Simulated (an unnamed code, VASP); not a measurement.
BeTe in VASP and in the unnamed code

```
CELL_PARAMETERS angstrom
-0.01401 2.79578 2.79578
2.79578 -0.01401 2.79578
2.79578 2.79578 -0.01401
ATOMIC_POSITIONS crystal
Be 0.00033 0.00033 0.00033
Te 0.74967 0.74967 0.74967
```

Change from the starting cell: equal xy, yz and zx engineering shears of -0.5 %, PAW files.

Alike in both runs: functional PBEsol; k mesh 8 × 8 × 8; no spin polarisation.

The unnamed code relaxed the structure, and its values are those at the end. VASP's run is a single point on that final structure, the one shown.

```csv
,VASP,unnamed code
version,VASP 6.6.1,unnamed code
potentials or method,"VASP PAW PBE potentials, release 64 (Be, Te)","PAW with the unnamed code's default frozen-core files, scalar-relativistic"
plane-wave cutoff (eV),600,420
occupations,"gaussian, width 0.01 eV",fixed
valence electrons in the cell,8,18
```

```csv
,VASP,unnamed code,unnamed code less VASP
gap on the k mesh at the Fermi level (eV),1.78,1.79,+0.019
pressure (GPa),0.2,0.0,-0.26
```

VASP's potentials were made for PBE, not for PBEsol. VASP's potentials hold 8 valence electrons a cell and the unnamed code's 18, so a difference there can come from the potentials and not from the codes.

Neither program's run includes spin-orbit coupling.

Time and hardware:

|  | VASP | unnamed code |
| --- | --- | --- |
| wall time | not given | 10 s |
| run on | 1 core | 1 thread |
| processor | Intel Xeon 8259CL | Intel Xeon Platinum 8488C (Sapphire Rapids) |
| launch command | `mpirun -np 1 vasp_std > vasp.out` | `dft run input.yaml --threads 1 --pin off --max-ram 3072MiB --backend cpu --events-out ev --progress --plain --runs-dir out` |

Each time is that of a single run on a host shared with other jobs, which can slow it. The unnamed code's time covers its whole relaxation, of 3 steps. The unnamed code was a development build. These times show the scale of the cost.
